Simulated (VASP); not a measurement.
# AcAgGe (P-6m2) in VASP: notebook

AcAgGe is run at these levels: PBEsol; tasks: single point, relaxation of shape and atoms at fixed volume.

Everything below comes from runs of VASP 6.6.1. Logs are shortened: lines on timing, memory, paths and dates and some standing lists are left out, and cuts for length are marked.

**1. The cell of the first run**

Symmetry: P-6m2, No. 187, hexagonal system. Conventional cell: a = 4.472 Å, b = 4.472 Å, c = 4.816 Å, α = 90.00°, β = 90.00°, γ = 120.00°. Within 4.6 Å of Ac (site symmetry -6m2) lie 6 Ag at 3.53 Å and 6 Ge at 3.53 Å and 6 Ac at 4.47 Å. Ag (site symmetry -6m2) has 3 Ge at 2.58 Å and 6 Ac at 3.53 Å within 3.6 Å. Ge (site symmetry -6m2) has 3 Ag at 2.58 Å and 6 Ac at 3.53 Å within 3.6 Å.

**2. Single point, PBEsol**

INCAR

```
SYSTEM = AcAgGe
PREC     = Accurate       ! precision mode
ENCUT    = 520            ! plane-wave cutoff, eV
EDIFF    = 1E-6           ! SCF threshold, eV
ISMEAR   = 0              ! smearing method
SIGMA    = 0.05           ! smearing width, eV
LREAL    = .FALSE.        ! projectors in reciprocal space
LASPH    = .TRUE.         ! aspherical terms in the spheres
NELM     = 100            ! most SCF steps
ALGO     = Normal         ! electronic algorithm
ISIF     = 2              ! what is computed and relaxed
LWAVE    = .FALSE.        ! write WAVECAR
LCHARG   = .FALSE.        ! write CHGCAR
GGA      = PS             ! functional
NBANDS   = 25             ! bands
```

KPOINTS

```
regular mesh
0
G
  6 6 4
  0 0 0
```

POSCAR

```
AcAgGe
1.0
    4.4717297268      0.0000000000      0.0000000000
   -2.2358648634      3.8726315423      0.0000000000
    0.0000000000      0.0000000000      4.8158606363
Ac Ag Ge
1 1 1
Direct
    0.0000000000      0.0000000000      0.0000000000
    0.6666666667      0.3333333333      0.5000000000
    0.3333333333      0.6666666667      0.5000000000
```

Potentials or basis: VASP PAW PBE potentials, release 64 (Ac, Ag, Ge_d).

Command:

```bash
$ cat potpaw_PBE.64/Ac/POTCAR potpaw_PBE.64/Ag/POTCAR potpaw_PBE.64/Ge_d/POTCAR > POTCAR
$ mpirun -np 1 vasp_std > vasp.out
```

OUTCAR:

```text
SYSTEM = AcAgGe
   PREC = Accurate
   ENCUT = 520
   EDIFF = 1E-6
   ISMEAR = 0
   LREAL = .FALSE.
   LASPH = .TRUE.
   NELM = 100
   ISIF = 2
   GGA = PS

 ion  position               nearest neighbor table
   1  0.000  0.000  0.000-   2 3.53   2 3.53   2 3.53   2 3.53   2 3.53   2 3.53
   2  0.667  0.333  0.500-   3 2.58   3 2.58   3 2.58   1 3.53   1 3.53   1 3.53   1 3.53   1 3.53
                             1 3.53
   3  0.333  0.667  0.500-   2 2.58   2 2.58   2 2.58

  LATTYP: Found a hexagonal cell.
 ALAT       =     4.4717297268
 C/A-ratio  =     1.0769570011

  Lattice vectors:

 A1 = (   4.4717297268,   0.0000000000,   0.0000000000)
 A2 = (  -2.2358648634,   3.8726315423,   0.0000000000)
 A3 = (   0.0000000000,   0.0000000000,   4.8158606363)

Analysis of symmetry for initial positions (statically):
=====================================================================
 Subroutine PRICEL returns:
 Original cell was already a primitive cell.

 Routine SETGRP: Setting up the symmetry group for a
 hexagonal supercell.

 Subroutine GETGRP returns: Found 12 space group operations
 (whereof 12 operations were pure point group operations)
 out of a pool of 24 trial point group operations.

The static configuration has the point symmetry D_3h.

Analysis of symmetry for dynamics (positions and initial velocities):
=====================================================================
 Subroutine PRICEL returns:
 Original cell was already a primitive cell.

 Routine SETGRP: Setting up the symmetry group for a
 hexagonal supercell.

 Subroutine GETGRP returns: Found 12 space group operations
 (whereof 12 operations were pure point group operations)
 out of a pool of 24 trial point group operations.

The dynamic configuration has the point symmetry D_3h.

 Subroutine INISYM returns: Found 12 space group operations
 (whereof 12 operations are pure point group operations),
 and found     1 'primitive' translations

----------------------------------------------------------------------------------------

                                     Primitive cell

  volume of cell :      83.3980

  direct lattice vectors                    reciprocal lattice vectors
     4.471729727  0.000000000  0.000000000     0.223627111  0.129111173  0.000000000
    -2.235864863  3.872631542  0.000000000     0.000000000  0.258222345  0.000000000
     0.000000000  0.000000000  4.815860636     0.000000000  0.000000000  0.207647205

  length of vectors
     4.471729727  4.471729727  4.815860636     0.258222345  0.258222345  0.207647205

  position of ions in fractional coordinates (direct lattice)
     0.000000000  0.000000000  0.000000000
     0.666666667  0.333333333  0.500000000
     0.333333333  0.666666667  0.500000000

  ion indices of the primitive-cell ions
   primitive index   ion index
                 1           1
                 2           2
                 3           3

----------------------------------------------------------------------------------------

 KPOINTS: regular mesh

Automatic generation of k-mesh.
 Grid dimensions read from file:
 generate k-points for:    6    6    4

 Generating k-lattice:

  Cartesian coordinates                     Fractional coordinates (reciprocal lattice)
     0.037271185  0.021518529  0.000000000     0.166666667  0.000000000  0.000000000
     0.000000000  0.043037058  0.000000000     0.000000000  0.166666667  0.000000000
     0.000000000  0.000000000  0.051911801     0.000000000  0.000000000  0.250000000

  Length of vectors
     0.043037058  0.043037058  0.051911801

  Shift w.r.t. Gamma in fractional coordinates (k-lattice)
     0.000000000  0.000000000  0.000000000

 Subroutine IBZKPT returns following result:
 ===========================================

 Found     21 irreducible k-points:

 Following reciprocal coordinates:
            Coordinates               Weight
  0.000000  0.000000  0.000000      1.000000
  0.166667  0.000000  0.000000      6.000000
  0.333333 -0.000000  0.000000      6.000000
  0.500000  0.000000  0.000000      3.000000
  0.166667  0.166667  0.000000      6.000000
  0.333333  0.166667  0.000000     12.000000
[... 13 lines left out ...]
  0.333333  0.166667  0.500000     12.000000
  0.333333  0.333333  0.500000      2.000000
   k-points           NKPTS =     21   k-points in BZ     NKDIM =     21   number of bands    NBANDS=     25
   number of dos      NEDOS =    301   number of ions     NIONS =      3
   total plane-waves  NPLWV =  46656
   dimension x,y,z NGX =    36 NGY =   36 NGZ =   36
   dimension x,y,z NGXF=    72 NGYF=   72 NGZF=   72
   ions per type =               1   1   1
   NGX,Y,Z   is equivalent  to a cutoff of  13.38, 13.38, 12.43 a.u.
   NGXF,Y,Z  is equivalent  to a cutoff of  26.77, 26.77, 24.85 a.u.
 SYSTEM =  AcAgGe
   PREC   = accura    normal or accurate (medium, high low for compatibility)
   ISTART =      0    job   : 0-new  1-cont  2-samecut
   ICHARG =      2    charge: 1-file 2-atom 10-const
   ISPIN  =      1    spin polarized calculation?
   LNONCOLLINEAR =      F non collinear calculations
   LSORBIT =      F    spin-orbit coupling
   LASPH  =      T    aspherical Exc in radial PAW
   ENCUT  =  520.0 eV  38.22 Ry    6.18 a.u.   8.31  8.31  8.95*2*pi/ulx,y,z
   NELM   =    100;   NELMIN=  2; NELMDL= -5     # of ELM steps
   EDIFF  = 0.1E-05   stopping-criterion for ELM
   LREAL  =      F    real-space projection
   EDIFFG = 0.1E-04   stopping-criterion for IOM
   NSW    =      0    number of steps for IOM
   IBRION =     -1    ionic relax: 0-MD 1-quasi-New 2-CG
   NFREE  =      0    steps in history (QN), initial steepest desc. (CG)
   ISIF   =      2    stress and relaxation
   ISYM   =      2    0-nonsym 1-usesym 2-fastsym
   POTIM  = 0.5000    time-step for ionic-motion
   TEBEG  =    0.0;   TEEND  =   0.0 temperature during run
   PSTRESS=    0.0 pullay stress
   NELECT =      36.0000    total number of electrons
   NUPDOWN=      -1.0000    fix difference up-down
   EMIN   =  10.00;   EMAX   =-10.00  energy-range for DOS
   EFERMI =   0.00;   METHOD = LEGACY
   ISMEAR =     0;   SIGMA  =   0.05  broadening in eV -4-tet -1-fermi 0-gaus
   EFERMI_NEDOS =   21; number of points for ismear=-14 and -15
   IALGO  =     38    algorithm
   IMIX   =      4    mixing-type and parameters
     AMIX     =   0.40;   BMIX     =  1.00
     AMIX_MAG =   1.60;   BMIX_MAG =  1.00
  volume/ion in A,a.u.               =      27.80       187.60
  Fermi-wavevector in a.u.,A,eV,Ry     =   1.237249  2.338062 20.827596  1.530785
  Thomas-Fermi vector in A             =   2.371824
   LORBIT       =      0    0 simple, 1 ext, 2 COOP (PROOUT), +10 PAW based schemes
   GGA     = PS    functional components
   LHFCALC =     F    Hartree Fock is set to
   AEXX    =    0.0000 exact exchange contribution
   IVDW    =     0    specifies the selected vdW correction
   LEPSILON=     F    determine dielectric tensor
   LRPA    =     F    only Hartree local field effects (RPA)
 non-spin polarized calculation
 Gauss-broadening in eV      SIGMA  =   0.05
  energy-cutoff  :      520.00
  volume of cell :       83.40
 maximum number of plane-waves:      2270
 NGX is ok and might be reduce to    36
   NGX = 17   NGY = 17   NGZ = 17

 number of electron      35.9999984 magnetization

 Free energy of the ion-electron system (eV)
  ---------------------------------------------------
  ext. energy  EPLUGINS =         0.00000000
  ---------------------------------------------------
  free energy    TOTEN  =       -14.26123829 eV

  energy without entropy =      -14.25628544  energy(sigma->0) =      -14.25876186

 E-fermi :   6.2233     XC(G=0): -10.3664

 val. band max:        6.1676751622   @ k =   0.5000   0.0000   0.2500
 cond. band min:       6.2303293588   @ k =   0.1667   0.1667   0.5000
 fundamental gap:      0.0626541966
 Fermi energy:         6.2232738863

 k-point     1 :       0.0000    0.0000    0.0000
  band No.  band energies     occupation
      1     -29.3578      2.00000
      2     -17.6824      2.00000
      3     -17.6824      2.00000
      4     -17.6520      2.00000
      5     -17.6520      2.00000
      6     -17.6493      2.00000
[... 17 lines left out ...]
     24       9.9035      0.00000
     25      10.1135      0.00000

 k-point     2 :       0.1667    0.0000    0.0000
  band No.  band energies     occupation
      1     -29.3544      2.00000
      2     -17.6831      2.00000
      3     -17.6824      2.00000
      4     -17.6522      2.00000
      5     -17.6521      2.00000
      6     -17.6489      2.00000
[... 17 lines left out ...]
     24       9.8970      0.00000
     25      10.5672      0.00000

 k-point     3 :       0.3333   -0.0000    0.0000
  band No.  band energies     occupation
      1     -29.3476      2.00000
      2     -17.6845      2.00000
      3     -17.6825      2.00000
      4     -17.6527      2.00000
      5     -17.6522      2.00000
      6     -17.6481      2.00000
[... 17 lines left out ...]
     24       9.6659      0.00000
     25      11.1321      0.00000

 k-point     4 :       0.5000    0.0000    0.0000
  band No.  band energies     occupation
      1     -29.3441      2.00000
      2     -17.6852      2.00000
      3     -17.6826      2.00000
      4     -17.6529      2.00000
      5     -17.6523      2.00000
      6     -17.6476      2.00000
[... 17 lines left out ...]
     24      10.4962      0.00000
     25      10.7770      0.00000
[... 393 lines left out ...]
 k-point    19 :       0.1667    0.1667    0.5000
  band No.  band energies     occupation
      1     -29.3468      2.00000
      2     -17.6842      2.00000
      3     -17.6826      2.00000
      4     -17.6526      2.00000
      5     -17.6523      2.00000
      6     -17.6476      2.00000
[... 17 lines left out ...]
     24      10.9135      0.00000
     25      11.0520      0.00000

 k-point    20 :       0.3333    0.1667    0.5000
  band No.  band energies     occupation
      1     -29.3418      2.00000
      2     -17.6852      2.00000
      3     -17.6829      2.00000
      4     -17.6528      2.00000
      5     -17.6523      2.00000
      6     -17.6469      2.00000
[... 17 lines left out ...]
     24      10.8097      0.00000
     25      11.1134      0.00000

 k-point    21 :       0.3333    0.3333    0.5000
  band No.  band energies     occupation
      1     -29.3402      2.00000
      2     -17.6850      2.00000
      3     -17.6835      2.00000
      4     -17.6528      2.00000
      5     -17.6523      2.00000
      6     -17.6467      2.00000
[... 17 lines left out ...]
     24      10.8300      0.00000
     25      10.9512      0.00000

------------------------ aborting loop because EDIFF is reached ----------------------------------------

  FORCE on cell =-STRESS in cart. coord.  units (eV):
  Direction    XX          YY          ZZ          XY          YZ          ZX
  --------------------------------------------------------------------------------------
  -------------------------------------------------------------------------------------
  Total       -1.6100789     -1.6100789     -3.7422619      0.0000000      0.0000000      0.0000000
  in kB      -30.9315792    -30.9315792    -71.8934171      0.0000000      0.0000000      0.0000000
  external PRESSURE =     -44.5855252 kB  Pullay stress =       0.0000000 kB

 VOLUME and BASIS-vectors are now :
 -----------------------------------------------------------------------------
  energy-cutoff  :      520.00
  volume of cell :       83.40
      direct lattice vectors                 reciprocal lattice vectors
     4.471729727  0.000000000  0.000000000     0.223627111  0.129111173  0.000000000
    -2.235864863  3.872631542  0.000000000     0.000000000  0.258222345  0.000000000
     0.000000000  0.000000000  4.815860636     0.000000000  0.000000000  0.207647205

 POSITION                                       TOTAL-FORCE (eV/Angst)
 -----------------------------------------------------------------------------------
      0.00000      0.00000      0.00000        -0.000000      0.000000      0.000000
      2.23586      1.29088      2.40793        -0.000000      0.000000      0.000000
     -0.00000      2.58175      2.40793         0.000000      0.000000      0.000000
 -----------------------------------------------------------------------------------
    total drift:                                0.000002     -0.000001     -0.000000

  FREE ENERGIE OF THE ION-ELECTRON SYSTEM (eV)
  ---------------------------------------------------
  free  energy   TOTEN  =       -14.2612382852 eV

  energy  without entropy=      -14.2562854357  energy(sigma->0) =      -14.25876186
```

Wall time 38 s (1 thread of Intel Xeon Platinum 8259CL at 2.50GHz (Skylake/Cascade Lake), shared host); peak memory 0.24 GiB.

What came out:

| Property | Result |
| --- | --- |
| Free energy | -14.2612 eV |
| Pressure | -4.5 GPa |
| Band gap on the k mesh | zero (bands 18 and 19 overlap by 1.28 eV) |

Caveat: the cell stands under tension; the PAW data sets were made with another functional, which shifts forces and pressure a little; spin-orbit coupling is left out, which moves the levels of the heavy elements.

**3. Single point, PBEsol**

This run uses another cell than the first one, of 25.47 Å³/atom.

INCAR

```
SYSTEM = AcAgGe
PREC = Accurate ; ENCUT = 520
EDIFF = 1E-7 ; ISMEAR = 0
SIGMA = 0.05 ; LREAL = .FALSE.
LASPH = .TRUE. ; NELM = 100
ALGO = Normal ; ISIF = 2
LWAVE = .FALSE. ; LCHARG = .FALSE.
GGA = PS ; NBANDS = 25
```

KPOINTS

```
regular mesh
0
G
  8 8 8
  0 0 0
```

POSCAR

```
AcAgGe
1.0
    4.4918899083      0.0000000000      0.0000000000
   -2.2459449541      3.8900907716      0.0000000000
    0.0000000000      0.0000000000      4.3720300805
Ac Ag Ge
1 1 1
Direct
    0.0000000000      0.0000000000      0.0000000000
    0.6666666667      0.3333333333      0.5000000000
    0.3333333333      0.6666666667      0.5000000000
```

Potentials or basis: VASP PAW PBE potentials, release 64 (Ac, Ag, Ge_d).

Command:

```bash
$ cat potpaw_PBE.64/Ac/POTCAR potpaw_PBE.64/Ag/POTCAR potpaw_PBE.64/Ge_d/POTCAR > POTCAR
$ mpirun -np 1 vasp_std > vasp.out
```

It took 99 s on 1 thread of Intel Xeon Platinum 8259CL at 2.50GHz (Skylake/Cascade Lake), shared host; peak memory 0.29 GiB.

The run converged. Its results:

* Free energy: -14.4942 eV
* Pressure: -0.2 GPa
* Band gap on the k mesh: zero (bands 18 and 19 overlap by 1.12 eV)

Levels at points of the mesh, in eV from the Fermi level:
| k point | band 16 | band 17 | band 18 | band 19 | band 20 | band 21 |
| --- | --- | --- | --- | --- | --- | --- |
| (0.00, 0.00, 0.00) | -0.34 | -0.34 | 0.08 | 0.15 | 0.64 | 3.80 |
| (0.50, 0.00, 0.00) | -4.04 | -0.54 | -0.46 | -0.04 | 2.83 | 3.56 |
| (0.00, 0.00, 0.50) | -3.83 | 0.95 | 0.95 | 1.80 | 1.80 | 2.13 |
| (0.50, 0.00, 0.50) | -3.26 | -1.84 | -1.52 | 0.20 | 2.91 | 4.47 |

Caveat: the PAW data sets were made with another functional, which shifts forces and pressure a little; spin-orbit coupling is left out, which moves the levels of the heavy elements.

**4. Relaxation of shape and atoms at fixed volume, PBEsol**

This run uses another cell than the first one, of 25.47 Å³/atom.

INCAR

```
SYSTEM = AcAgGe
PREC = Accurate ; ENCUT = 600
EDIFF = 1E-6 ; ISMEAR = 0
SIGMA = 0.05 ; LREAL = .FALSE.
LASPH = .TRUE. ; NELM = 100
ALGO = Normal ; ISIF = 4
LWAVE = .FALSE. ; LCHARG = .FALSE.
GGA = PS ; IBRION = 2
NSW = 60 ; EDIFFG = -0.01
```

KPOINTS is that of step 3.

POSCAR is that of step 3.

Command:

```bash
$ cat potpaw_PBE.64/Ac/POTCAR potpaw_PBE.64/Ag/POTCAR potpaw_PBE.64/Ge_d/POTCAR > POTCAR
$ mpirun -np 1 vasp_std > vasp.out
```

Run time: 1.9 min. Hardware: 1 thread of Intel Xeon Platinum 8259CL at 2.50GHz (Skylake/Cascade Lake), shared host; peak memory 0.31 GiB.

It converged, with:

* Free energy: -14.4943 eV
* Pressure after relaxing: -0.3 GPa
* Band gap on the k mesh: zero (bands 18 and 19 overlap by 1.12 eV)

Final structure:
```yaml
crystal:
  lattice:
    - [4.49189, 0.00000, 0.00000]
    - [-2.24594, 3.89009, 0.00000]
    - [0.00000, 0.00000, 4.37203]
  atoms:
    - { symbol: Ac, position: [0.00000, 0.00000, 0.00000] }
    - { symbol: Ag, position: [0.66667, 0.33333, 0.50000] }
    - { symbol: Ge, position: [0.33333, 0.66667, 0.50000] }
```

Levels at points of the mesh, in eV from the Fermi level:
```tsv
k point	band 15	band 16	band 17	band 18	band 19	band 20	band 21	band 22
(0.00, 0.00, 0.00)	-5.08	-0.34	-0.34	0.08	0.15	0.64	3.80	3.80
(0.50, 0.00, 0.00)	-5.03	-4.04	-0.54	-0.46	-0.04	2.83	3.56	3.69
(0.00, 0.00, 0.50)	-4.61	-3.83	0.95	0.95	1.80	1.80	2.13	2.13
(0.50, 0.00, 0.50)	-4.54	-3.26	-1.84	-1.52	0.20	2.91	4.47	5.02
```

Caveat: the PAW data sets were made with another functional, which shifts forces and pressure a little; spin-orbit coupling is left out, which moves the levels of the heavy elements.

**5. Summary**

| task | cell | k mesh | cutoff (eV) | gap on the mesh (eV) | pressure (GPa) |
| --- | --- | --- | --- | --- | --- |
| single point | a = 4.472, b = 4.472, c = 4.816 Å, angles 90.0, 90.0, 120.0°, 3 atoms | 6 × 6 × 4 | 520 | none | -4.5 |
| single point | a = 4.492, b = 4.492, c = 4.372 Å, angles 90.0, 90.0, 120.0°, 3 atoms | 8 × 8 × 8 | 520 | none | -0.2 |
| relaxation of shape and atoms at fixed volume | relaxed from a = 4.492, b = 4.492, c = 4.372 Å, angles 90.0, 90.0, 120.0°, 3 atoms | 8 × 8 × 8 | 600 | none | -0.3 |

Alike in all rows: level PBEsol; potentials or basis VASP PAW PBE potentials, release 64 (Ac, Ag, Ge_d); no spin polarisation; smearing gaussian 0.05 eV.

Caveats: the PAW data sets were made with another functional, which shifts forces and pressure a little; spin-orbit coupling is left out, which moves the levels of the heavy elements; the cell stands under tension (at least some runs).

Total energies depend on the potentials used, so only differences within one code and one set of settings carry meaning.

The gap in the log of VASP goes by the Fermi energy; the results here count the filled bands.